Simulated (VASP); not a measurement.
# SnTe (I4/mmm) in VASP: notebook

Runs on SnTe. Level: LDA. Tasks: relaxation of the atoms.

Program: VASP 6.6.1. These are calculated values, not measurements. Logs are shortened: lines on timing, memory, paths and dates and some standing lists are left out, and cuts for length are marked.

**1. The cell of the first run**

The structure is tetragonal, space group I4/mmm (No. 139). The conventional cell has a = 4.365 Å, b = 4.365 Å, c = 6.241 Å, α = 90.00°, β = 90.00°, γ = 90.00°. Within 4.1 Å of Sn (site symmetry 4/mmm) lie 6 Te at 3.09 to 3.12 Å. Te (site symmetry 4/mmm) has 6 Sn at 3.09 to 3.12 Å within 4.1 Å.

**2. Relaxation of the atoms, LDA (strained cell)**

INCAR

```
  PREC = Accurate
  ENCUT = 450
  EDIFF = 1E-7
  ISMEAR = 0
  SIGMA = 0.01
  LREAL = False
  LASPH = True
  NELM = 120
  ALGO = Normal
  ISIF = 2
  LWAVE = False
  LCHARG = False
  IBRION = 2
  NSW = 60
  EDIFFG = -0.002
  GGA_COMPAT = False
  NELMIN = 4
```

KPOINTS

```
regular mesh
0
Gamma
  8 8 8
```

POSCAR

```
SnTe
1.0
    0.0000000000      3.0868184064      3.1206519418
    3.0868184064      0.0000000000      3.1206519418
    3.0868184064      3.0868184064      0.0000000000
Sn Te
1 1
Direct
    0.0000000000      0.0000000000      0.0000000000
    0.5000000000      0.5000000000      0.5000000000
```

Potentials or basis: VASP PAW LDA potentials, release 64 (Sn_d, Te).

On the command line:

```bash
$ cat potpaw_LDA.64/Sn_d/POTCAR potpaw_LDA.64/Te/POTCAR > POTCAR
$ mpirun -np 1 vasp_std > vasp.out
```

OUTCAR:

```text
PREC = Accurate
   ENCUT = 450
   EDIFF = 1E-7
   ISMEAR = 0
   LREAL = False
   LASPH = True
   NELM = 120
   ISIF = 2
   IBRION = 2
   NSW = 60
   EDIFFG = -0.002
   NELMIN = 4

 ion  position               nearest neighbor table
   1  0.000  0.000  0.000-   2 3.09   2 3.09   2 3.09   2 3.09   2 3.12   2 3.12
   2  0.500  0.500  0.500-   1 3.09   1 3.09   1 3.09   1 3.09   1 3.12   1 3.12

  LATTYP: Found a body centered tetragonal cell.
 ALAT       =     4.3654204549
 C/A-ratio  =     1.4297142619

  Lattice vectors:

 A1 = (  -3.0868184064,   0.0000000000,   3.1206519418)
 A2 = (   3.0868184064,   0.0000000000,   3.1206519418)
 A3 = (   0.0000000000,   3.0868184064,  -3.1206519418)

Analysis of symmetry for initial positions (statically):
=====================================================================
 Subroutine PRICEL returns:
 Original cell was already a primitive cell.

 Routine SETGRP: Setting up the symmetry group for a
 body centered tetragonal supercell.

 Subroutine GETGRP returns: Found 16 space group operations
 (whereof 16 operations were pure point group operations)
 out of a pool of 16 trial point group operations.

The static configuration has the point symmetry D_4h.

Analysis of symmetry for dynamics (positions and initial velocities):
=====================================================================
 Subroutine PRICEL returns:
 Original cell was already a primitive cell.

 Routine SETGRP: Setting up the symmetry group for a
 body centered tetragonal supercell.

 Subroutine GETGRP returns: Found 16 space group operations
 (whereof 16 operations were pure point group operations)
 out of a pool of 16 trial point group operations.

The dynamic configuration has the point symmetry D_4h.

 Subroutine INISYM returns: Found 16 space group operations
 (whereof 16 operations are pure point group operations),
 and found     1 'primitive' translations

----------------------------------------------------------------------------------------

                                     Primitive cell

  volume of cell :      59.4699

  direct lattice vectors                    reciprocal lattice vectors
     0.000000000  3.086818406  3.120651942    -0.161979078  0.161979078  0.160222931
     3.086818406  0.000000000  3.120651942     0.161979078 -0.161979078  0.160222931
     3.086818406  3.086818406  0.000000000     0.161979078  0.161979078 -0.160222931

  length of vectors
[... 93 lines left out ...]
   NELECT =      20.0000    total number of electrons
   NUPDOWN=      -1.0000    fix difference up-down
   EMIN   =  10.00;   EMAX   =-10.00  energy-range for DOS
   EFERMI =   0.00;   METHOD = LEGACY
   ISMEAR =     0;   SIGMA  =   0.01  broadening in eV -4-tet -1-fermi 0-gaus
   EFERMI_NEDOS =   21; number of points for ismear=-14 and -15
   IALGO  =     38    algorithm
   IMIX   =      4    mixing-type and parameters
     AMIX     =   0.40;   BMIX     =  1.00
     AMIX_MAG =   1.60;   BMIX_MAG =  1.00
  volume/ion in A,a.u.               =      29.73       200.66
  Fermi-wavevector in a.u.,A,eV,Ry     =   1.138463  2.151384 17.634490  1.296098
  Thomas-Fermi vector in A             =   2.275168
   LORBIT       =      0    0 simple, 1 ext, 2 COOP (PROOUT), +10 PAW based schemes
   GGA     = CA    functional components
   LHFCALC =     F    Hartree Fock is set to
   AEXX    =    0.0000 exact exchange contribution
   IVDW    =     0    specifies the selected vdW correction
   LEPSILON=     F    determine dielectric tensor
   LRPA    =     F    only Hartree local field effects (RPA)
 conjugate gradient relaxation of ions
 non-spin polarized calculation
 Gauss-broadening in eV      SIGMA  =   0.01
  energy-cutoff  :      450.00
  volume of cell :       59.47
 maximum number of plane-waves:      1311
   NGX = 15   NGY = 15   NGZ = 15

 number of electron      20.0000013 magnetization

 Free energy of the ion-electron system (eV)
  ---------------------------------------------------
  ext. energy  EPLUGINS =         0.00000000
  ---------------------------------------------------
  free energy    TOTEN  =        -8.82468943 eV

  energy without entropy =       -8.82468943  energy(sigma->0) =       -8.82468943

 E-fermi :   7.3948     XC(G=0):  -9.9629

 val. band max:        7.3035770540   @ k =   0.5000   0.0000   0.0000
 cond. band min:       7.5819734131   @ k =   0.5000   0.0000   0.0000
 fundamental gap:      0.2783963590
 Fermi energy:         7.3948429692

 k-point     1 :       0.0000    0.0000    0.0000
  band No.  band energies     occupation
      1     -14.4362      2.00000
      2     -14.4343      2.00000
      3     -14.4233      2.00000
      4     -14.4233      2.00000
      5     -14.4217      2.00000
      6      -5.8129      2.00000
      7       2.8080      2.00000
      8       5.0892      2.00000
      9       5.0892      2.00000
     10       5.2127      2.00000
     11      10.6002      0.00000
     12      10.8784      0.00000
     13      10.8784      0.00000
     14      12.0279      0.00000
[... 377 lines left out ...]
      1     -14.4436      2.00000
      2     -14.4376      2.00000
      3     -14.4225      2.00000
      4     -14.4168      2.00000
      5     -14.4141      2.00000
      6      -4.7949      2.00000
      7      -0.2626      2.00000
      8       4.6402      2.00000
      9       4.7847      2.00000
     10       5.9998      2.00000
     11       8.5403      0.00000
     12       9.3094      0.00000
     13       9.6959      0.00000
     14      12.0058      0.00000

 [... further k-points ...]

------------------------ aborting loop because EDIFF is reached ----------------------------------------

  FORCE on cell =-STRESS in cart. coord.  units (eV):
  Direction    XX          YY          ZZ          XY          YZ          ZX
  --------------------------------------------------------------------------------------
  -------------------------------------------------------------------------------------
  Total        0.6156227      0.6156227      0.0356239      0.0000000      0.0000000      0.0000000
  in kB       16.5854677     16.5854677      0.9597433      0.0000000      0.0000000      0.0000000
  external PRESSURE =      11.3768929 kB  Pullay stress =       0.0000000 kB

 VOLUME and BASIS-vectors are now :
 -----------------------------------------------------------------------------
  energy-cutoff  :      450.00
  volume of cell :       59.47
      direct lattice vectors                 reciprocal lattice vectors
     0.000000000  3.086818406  3.120651942    -0.161979078  0.161979078  0.160222931
     3.086818406  0.000000000  3.120651942     0.161979078 -0.161979078  0.160222931
     3.086818406  3.086818406  0.000000000     0.161979078  0.161979078 -0.160222931

 POSITION                                       TOTAL-FORCE (eV/Angst)
 -----------------------------------------------------------------------------------
      0.00000      0.00000      0.00000         0.000000     -0.000000     -0.000000
      3.08682      3.08682      3.12065        -0.000000      0.000000      0.000000
 -----------------------------------------------------------------------------------
    total drift:                               -0.000000      0.000000      0.000000

  FREE ENERGIE OF THE ION-ELECTRON SYSTEM (eV)
  ---------------------------------------------------
  free  energy   TOTEN  =        -8.8246894306 eV

  energy  without entropy=       -8.8246894306  energy(sigma->0) =       -8.82468943

 reached required accuracy - stopping structural energy minimisation
```

OSZICAR:

```text
N       E                     dE             d eps       ncg     rms          rms(c)
DAV:   1     0.117317274910E+03    0.11732E+03   -0.90554E+03  1676   0.150E+03
DAV:   2     0.123968514158E+01   -0.11608E+03   -0.11372E+03  1784   0.349E+02
DAV:   3    -0.861098839087E+01   -0.98507E+01   -0.98074E+01  2150   0.965E+01
DAV:   4    -0.886722211009E+01   -0.25623E+00   -0.25617E+00  1838   0.172E+01
DAV:   5    -0.887896085987E+01   -0.11739E-01   -0.11739E-01  2406   0.344E+00    0.539E+00
DAV:   6    -0.883049608587E+01    0.48465E-01   -0.10000E-01  2270   0.267E+00    0.339E+00
DAV:   7    -0.882571779060E+01    0.47783E-02   -0.41264E-02  2136   0.131E+00    0.610E-01
DAV:   8    -0.882466789620E+01    0.10499E-02   -0.72253E-03  1982   0.800E-01    0.162E-01
DAV:   9    -0.882470649032E+01   -0.38594E-04   -0.53413E-04  1946   0.241E-01    0.582E-02
DAV:  10    -0.882468970813E+01    0.16782E-04   -0.58022E-05  2030   0.797E-02    0.262E-02
DAV:  11    -0.882469013322E+01   -0.42509E-06   -0.24094E-05  2038   0.467E-02    0.931E-03
DAV:  12    -0.882468946710E+01    0.66612E-06   -0.29756E-06  1964   0.175E-02    0.662E-03
DAV:  13    -0.882468943060E+01    0.36493E-07   -0.40587E-07  1844   0.500E-03
   1 F= -.88246894E+01 E0= -.88246894E+01  d E =-.882469E+01
```

Run time: 52 s. Hardware: 1 thread of Oxide Virtual Turin-like, shared host; peak memory 0.14 GiB.

What came out:

* Free energy: -8.8247 eV
* Pressure after relaxing: 1.1 GPa
* Band gap on the k mesh: 0.28 eV

Final structure:
```
CELL_PARAMETERS angstrom
0.00000 3.08682 3.12065
3.08682 0.00000 3.12065
3.08682 3.08682 0.00000
ATOMIC_POSITIONS crystal
Sn 0.00000 0.00000 0.00000
Te 0.50000 0.50000 0.50000
```

Caveat: the cell differs from its parent crystal (strained cell); semilocal functionals underestimate gaps, and a narrow one can read as zero; spin-orbit coupling is left out, which moves the levels of the heavy elements.

**3. Relaxation of the atoms, LDA (strained cell)**

INCAR

```
SYSTEM = SnTe
ALGO = Normal
EDIFF = 1E-7
EDIFFG = -0.002
ENCUT = 450
GGA_COMPAT = .FALSE.
IBRION = 2
ISIF = 2
ISMEAR = 0
LASPH = .TRUE.
LCHARG = .FALSE.
LREAL = .FALSE.
LWAVE = .FALSE.
NELM = 120
NELMIN = 4
NSW = 60
PREC = Accurate
SIGMA = 0.01
```

KPOINTS

```
k-points
0
G
  8 8 8
  0 0 0
```

POSCAR

```
SnTe
1.0
    0.0000000000      3.0868184064      3.1367063806
    3.0868184064      0.0000000000      3.1367063806
    3.0868184064      3.0868184064      0.0000000000
Sn Te
1 1
Direct
    0.0000000000      0.0000000000      0.0000000000
    0.5000000000      0.5000000000      0.5000000000
```

Potentials or basis: VASP PAW LDA potentials, release 64 (Sn_d, Te).

On the command line:

```bash
$ cat potpaw_LDA.64/Sn_d/POTCAR potpaw_LDA.64/Te/POTCAR > POTCAR
$ mpirun -np 1 vasp_std > vasp.out
```

Wall time 55 s (1 thread of Oxide Virtual Turin-like, shared host); peak memory 0.14 GiB.

It converged, with:

```
Free energy             : -8.8242 eV
Pressure after relaxing : 0.9 GPa
Band gap on the k mesh  : 0.27 eV
```

Stress tensor (GPa, compression positive):
```
 1.61  0.00  0.00
 0.00  1.61  0.00
 0.00  0.00 -0.62
```

Final structure:
```yaml
crystal:
  lattice:
    - [0.00000, 3.08682, 3.13671]
    - [3.08682, 0.00000, 3.13671]
    - [3.08682, 3.08682, 0.00000]
  atoms:
    - { symbol: Sn, position: [0.00000, 0.00000, 0.00000] }
    - { symbol: Te, position: [0.50000, 0.50000, 0.50000] }
```

Levels at points of the mesh, in eV from the valence-band top:
```csv
k point,band 6,band 7,band 8,band 9,band 10,band 11,band 12,band 13,band 14
"(0.00, 0.00, 0.00)",-13.07,-4.51,-2.21,-2.21,-2.03,3.21,3.61,3.61,4.71
"(0.50, 0.00, 0.00)",-11.67,-8.54,-1.81,-1.76,0.00,0.27,0.34,0.39,7.94
"(0.50, 0.50, 0.00)",-11.39,-6.42,-5.78,-3.83,-3.83,2.12,5.22,5.22,6.57
"(0.50, 0.00, 0.50)",-11.29,-6.54,-5.82,-3.97,-3.78,2.07,4.93,5.37,6.83
```

Caveat: the cell differs from its parent crystal (strained cell); semilocal functionals underestimate gaps, and a narrow one can read as zero; spin-orbit coupling is left out, which moves the levels of the heavy elements.
